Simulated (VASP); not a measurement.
# Ru in VASP: single point with r2SCAN

Aim: the single point of Ru with r2SCAN.

All numbers are computed with VASP 6.6.1; they aren't measurements. Logs are shortened: lines on timing, memory, paths and dates and some standing lists are left out, and cuts for length are marked.

### 1 The cell of the first run

The cell holds a slab with vacuum, 4 atoms: a = 2.706 Å, b = 2.706 Å, c = 22.423 Å, α = 90.00°, β = 90.00°, γ = 120.00°.

### 2 Single point, r2SCAN

Input file POSCAR:

```
Ru
1.0
    2.7058000014      0.0000000000      0.0000000000
   -1.3529000007      2.3432915388      0.0000000000
    0.0000000000      0.0000000000     22.4228500000
Ru
4
Direct
    0.3333333333      0.6666666667      0.3604116506
    0.6666666667      0.3333333333      0.4518304715
    0.3333333333      0.6666666667      0.5481695295
    0.6666666667      0.3333333333      0.6395883485
```

Input file INCAR.step1:

```
PREC = Accurate
ENCUT = 460
ISMEAR = -1
SIGMA = 0.1
LREAL = F
LASPH = T
NELM = 120
LDIPOL = T
IDIPOL = 3
DIPOL = 0.5 0.5 0.500
NBANDS = 40
GGA = PE
ALGO = Normal
EDIFF = 1E-5
LWAVE = T
LCHARG = F
GGA_COMPAT = F
NELMDL = -8
```

Input file INCAR.step2:

```
PREC = Accurate
ENCUT = 460
EDIFF = 1E-6
ISMEAR = -1
SIGMA = 0.1
LREAL = F
LASPH = T
NELM = 120
ALGO = Normal
ISIF = 2
LWAVE = F
LCHARG = F
LDIPOL = T
IDIPOL = 3
DIPOL = 0.5 0.5 0.500
METAGGA = R2SCAN
LMIXTAU = T
NBANDS = 40
ISTART = 1
GGA_COMPAT = F
```

Input file KPOINTS:

```
Automatic mesh
0
Gamma
  8 8 1
```

Potentials or basis: VASP PAW PBE potentials, release 64 (Ru_sv).

Started as:

```console
$ cat potpaw_PBE.64/Ru_sv/POTCAR > POTCAR
$ cp INCAR.step1 INCAR
$ mpirun -np 1 vasp_std > vasp.out
$ cp INCAR.step2 INCAR
$ mpirun -np 1 vasp_std > vasp.out
```

OUTCAR:

```text
PREC = Accurate
   ENCUT = 460
   EDIFF = 1E-6
   ISMEAR = -1
   LREAL = F
   LASPH = T
   NELM = 120
   ISIF = 2
   METAGGA = R2SCAN
   ISTART = 1

 ion  position               nearest neighbor table
   1  0.333  0.667  0.360-   2 2.58   2 2.58   2 2.58
   2  0.667  0.333  0.452-   1 2.58   1 2.58   1 2.58   3 2.67   3 2.67   3 2.67
   3  0.333  0.667  0.548-   4 2.58   4 2.58   4 2.58   2 2.67   2 2.67   2 2.67
   4  0.667  0.333  0.640-   3 2.58   3 2.58   3 2.58

  LATTYP: Found a hexagonal cell.
 ALAT       =     2.7058000014
 C/A-ratio  =     8.2869576422

  Lattice vectors:

 A1 = (   2.7058000014,   0.0000000000,   0.0000000000)
 A2 = (  -1.3529000007,   2.3432915388,   0.0000000000)
 A3 = (   0.0000000000,   0.0000000000,  22.4228500000)

Analysis of symmetry for initial positions (statically):
=====================================================================
 Subroutine PRICEL returns:
 Original cell was already a primitive cell.

 Routine SETGRP: Setting up the symmetry group for a
 hexagonal supercell.

 Subroutine GETGRP returns: Found 12 space group operations
 (whereof 12 operations were pure point group operations)
 out of a pool of 24 trial point group operations.

The static configuration has the point symmetry D_3d.

Analysis of symmetry for dynamics (positions and initial velocities):
=====================================================================
 Subroutine PRICEL returns:
 Original cell was already a primitive cell.

 Routine SETGRP: Setting up the symmetry group for a
 hexagonal supercell.

 Subroutine GETGRP returns: Found 12 space group operations
 (whereof 12 operations were pure point group operations)
 out of a pool of 24 trial point group operations.

The dynamic configuration has the point symmetry D_3d.

 Subroutine INISYM returns: Found 12 space group operations
 (whereof 12 operations are pure point group operations),
 and found     1 'primitive' translations

----------------------------------------------------------------------------------------

                                     Primitive cell

  volume of cell :     142.1716

  direct lattice vectors                    reciprocal lattice vectors
     2.705800001  0.000000000  0.000000000     0.369576465  0.213375072  0.000000000
    -1.352900001  2.343291539  0.000000000     0.000000000  0.426750143  0.000000000
     0.000000000  0.000000000 22.422850000     0.000000000  0.000000000  0.044597364

  length of vectors
     2.705800001  2.705800001 22.422850000     0.426750143  0.426750143  0.044597364

  position of ions in fractional coordinates (direct lattice)
     0.333333333  0.666666667  0.360411651
     0.666666667  0.333333333  0.451830472
     0.333333333  0.666666667  0.548169530
     0.666666667  0.333333333  0.639588348

  ion indices of the primitive-cell ions
   primitive index   ion index
                 1           1
                 2           2
                 3           3
                 4           4

----------------------------------------------------------------------------------------

 KPOINTS: Automatic mesh

Automatic generation of k-mesh.
 Grid dimensions read from file:
 generate k-points for:    8    8    1

 Generating k-lattice:

  Cartesian coordinates                     Fractional coordinates (reciprocal lattice)
     0.046197058  0.026671884  0.000000000     0.125000000  0.000000000  0.000000000
     0.000000000  0.053343768  0.000000000     0.000000000  0.125000000  0.000000000
     0.000000000  0.000000000  0.044597364     0.000000000  0.000000000  1.000000000

  Length of vectors
     0.053343768  0.053343768  0.044597364

  Shift w.r.t. Gamma in fractional coordinates (k-lattice)
     0.000000000  0.000000000  0.000000000

 Subroutine IBZKPT returns following result:
 ===========================================

 Found     10 irreducible k-points:

 Following reciprocal coordinates:
            Coordinates               Weight
  0.000000  0.000000  0.000000      1.000000
  0.125000  0.000000  0.000000      6.000000
  0.250000  0.000000  0.000000      6.000000
  0.375000  0.000000  0.000000      6.000000
  0.500000  0.000000  0.000000      3.000000
  0.125000  0.125000  0.000000      6.000000
  0.250000  0.125000  0.000000     12.000000
  0.375000  0.125000  0.000000     12.000000
  0.250000  0.250000  0.000000      6.000000
  0.375000  0.250000  0.000000      6.000000
   k-points           NKPTS =     10   k-points in BZ     NKDIM =     10   number of bands    NBANDS=     40
   number of dos      NEDOS =    301   number of ions     NIONS =      4
   total plane-waves  NPLWV =  64000
   dimension x,y,z NGX =    20 NGY =   20 NGZ =  160
   dimension x,y,z NGXF=    40 NGYF=   40 NGZF=  320
   ions per type =               4
   NGX,Y,Z   is equivalent  to a cutoff of  12.29, 12.29, 11.86 a.u.
   NGXF,Y,Z  is equivalent  to a cutoff of  24.58, 24.58, 23.73 a.u.
 SYSTEM =  unknown system
   PREC   = accura    normal or accurate (medium, high low for compatibility)
   ISTART =      1    job   : 0-new  1-cont  2-samecut
   ICHARG =      0    charge: 1-file 2-atom 10-const
   ISPIN  =      1    spin polarized calculation?
   LNONCOLLINEAR =      F non collinear calculations
   LSORBIT =      F    spin-orbit coupling
   LASPH  =      T    aspherical Exc in radial PAW
   ENCUT  =  460.0 eV  33.81 Ry    5.81 a.u.   4.73  4.73 39.21*2*pi/ulx,y,z
   NELM   =    120;   NELMIN=  2; NELMDL=  0     # of ELM steps
   EDIFF  = 0.1E-05   stopping-criterion for ELM
   LREAL  =      F    real-space projection
[... 7 lines left out ...]
   TEBEG  =    0.0;   TEEND  =   0.0 temperature during run
   PSTRESS=    0.0 pullay stress
   NELECT =      64.0000    total number of electrons
   NUPDOWN=      -1.0000    fix difference up-down
   EMIN   =  10.00;   EMAX   =-10.00  energy-range for DOS
   EFERMI =   0.00;   METHOD = LEGACY
   ISMEAR =    -1;   SIGMA  =   0.10  broadening in eV -4-tet -1-fermi 0-gaus
   EFERMI_NEDOS =   21; number of points for ismear=-14 and -15
   IALGO  =     38    algorithm
   IMIX   =      4    mixing-type and parameters
     AMIX     =   0.40;   BMIX     =  1.00
     AMIX_MAG =   1.60;   BMIX_MAG =  1.00
  volume/ion in A,a.u.               =      35.54       239.86
  Fermi-wavevector in a.u.,A,eV,Ry     =   1.254673  2.370988 21.418350  1.574204
  Thomas-Fermi vector in A             =   2.388467
   LORBIT       =      0    0 simple, 1 ext, 2 COOP (PROOUT), +10 PAW based schemes
   METAGGA = R2SCAN    functional components
   LHFCALC =     F    Hartree Fock is set to
   AEXX    =    0.0000 exact exchange contribution
   IVDW    =     0    specifies the selected vdW correction
   LEPSILON=     F    determine dielectric tensor
   LRPA    =     F    only Hartree local field effects (RPA)
 non-spin polarized calculation
  energy-cutoff  :      460.00
  volume of cell :      142.17
 maximum number of plane-waves:      3204
 NGX is ok and might be reduce to    20

 number of electron      64.0000016 magnetization

 dipolmoment           0.000000      0.000000     -0.000000 electrons x Angstroem

 Free energy of the ion-electron system (eV)
  ---------------------------------------------------
  ext. energy  EPLUGINS =         0.00000000
  ---------------------------------------------------
  free energy    TOTEN  =       -99.75316613 eV

  energy without entropy =      -99.59248774  energy(sigma->0) =      -99.67282694

 E-fermi :   2.7674     XC(G=0):  -6.7171

 val. band max:        2.7445725046   @ k =   0.1250   0.0000   0.0000
 cond. band min:       2.7903816016   @ k =   0.3750   0.1250   0.0000
 fundamental gap:      0.0458090970
 Fermi energy:         2.7673541212

 k-point     1 :       0.0000    0.0000    0.0000
  band No.  band energies     occupation
      1     -72.7054      2.00000
      2     -72.6033      2.00000
      3     -72.1537      2.00000
      4     -72.1509      2.00000
      5     -42.3506      2.00000
      6     -41.9225      2.00000
[... 32 lines left out ...]
     39       4.0204      0.00001
     40       4.0204      0.00001

 k-point     2 :       0.1250    0.0000    0.0000
  band No.  band energies     occupation
      1     -72.6836      2.00000
      2     -72.5880      2.00000
      3     -72.1382      2.00000
      4     -72.1358      2.00000
      5     -42.3066      2.00000
      6     -41.9277      2.00000
[... 32 lines left out ...]
     39       4.1658      0.00000
     40       5.1098      0.00000

 k-point     3 :       0.2500    0.0000    0.0000
  band No.  band energies     occupation
      1     -72.6292      2.00000
      2     -72.5521      2.00000
      3     -72.1005      2.00000
      4     -72.0993      2.00000
      5     -42.2037      2.00000
      6     -42.0299      2.00000
[... 32 lines left out ...]
     39       4.4429      0.00000
     40       6.8029      0.00000

 k-point     4 :       0.3750    0.0000    0.0000
  band No.  band energies     occupation
      1     -72.5707      2.00000
      2     -72.5197      2.00000
      3     -72.0627      2.00000
      4     -72.0624      2.00000
      5     -42.2481      2.00000
      6     -42.2091      2.00000
[... 32 lines left out ...]
     39       5.9126      0.00000
     40       8.4081      0.00000
[... 170 lines left out ...]
     39       7.9056      0.00000
     40       9.4690      0.00000

 k-point     9 :       0.2500    0.2500    0.0000
  band No.  band energies     occupation
      1     -72.5437      2.00000
      2     -72.5089      2.00000
      3     -72.0471      2.00000
      4     -72.0470      2.00000
      5     -42.1851      2.00000
      6     -42.1835      2.00000
[... 32 lines left out ...]
     39       8.3476      0.00000
     40      10.1026      0.00000

 k-point    10 :       0.3750    0.2500    0.0000
  band No.  band energies     occupation
      1     -72.5201      2.00000
      2     -72.5057      2.00000
      3     -72.0360      2.00000
      4     -72.0360      2.00000
      5     -42.2076      2.00000
      6     -42.1723      2.00000
[... 32 lines left out ...]
     39      10.2100      0.00000
     40      10.5675      0.00000

------------------------ aborting loop because EDIFF is reached ----------------------------------------

 vacuum level on the upper side and lower side of the slab       (xc-potential included)         0.027         0.027

  FORCE on cell =-STRESS in cart. coord.  units (eV):
  Direction    XX          YY          ZZ          XY          YZ          ZX
  --------------------------------------------------------------------------------------
  -------------------------------------------------------------------------------------
  Total       -3.5590516     -3.5590516     -0.2699238     -0.0000000      0.0000000     -0.0000000
  in kB      -40.1080957    -40.1080957     -3.0418583     -0.0000000      0.0000000     -0.0000000
  external PRESSURE =     -27.7526833 kB  Pullay stress =       0.0000000 kB

 VOLUME and BASIS-vectors are now :
 -----------------------------------------------------------------------------
  energy-cutoff  :      460.00
  volume of cell :      142.17
      direct lattice vectors                 reciprocal lattice vectors
     2.705800001  0.000000000  0.000000000     0.369576465  0.213375072  0.000000000
    -1.352900001  2.343291539  0.000000000     0.000000000  0.426750143  0.000000000
     0.000000000  0.000000000 22.422850000     0.000000000  0.000000000  0.044597364

 POSITION                                       TOTAL-FORCE (eV/Angst)
 -----------------------------------------------------------------------------------
     -0.00000      1.56219      8.08146        -0.000000      0.000000     -0.009043
      1.35290      0.78110     10.13133        -0.000000     -0.000000      0.009618
     -0.00000      1.56219     12.29152        -0.000000      0.000000     -0.009618
      1.35290      0.78110     14.34139         0.000000     -0.000000      0.009043
 -----------------------------------------------------------------------------------
    total drift:                                0.000000     -0.000000     -0.000013

  FREE ENERGIE OF THE ION-ELECTRON SYSTEM (eV)
  ---------------------------------------------------
  free  energy   TOTEN  =       -99.7531661338 eV

  energy  without entropy=      -99.5924877412  energy(sigma->0) =      -99.67282694

 vacuum level on the upper side and lower side of the slab         7.685         7.685
```

Run time: 6 min. Hardware: 1 thread of Intel Xeon 6975P-C (Granite Rapids), shared host; peak memory 0.25 GiB.

Results:

- Free energy: -99.7532 eV
- Largest force: 0.010 eV/Å
- Band gap on the k mesh: zero (bands 32 and 33 overlap by 2.37 eV)

Forces on the atoms (eV/Å):
```
Ru   0.000  0.000 -0.009
Ru   0.000  0.000  0.010
Ru   0.000  0.000 -0.010
Ru   0.000  0.000  0.009
```

Caveat: the PAW data sets were made with another functional, which shifts forces and pressure a little.

The gap in the log of VASP goes by the Fermi energy; the results here count the filled bands.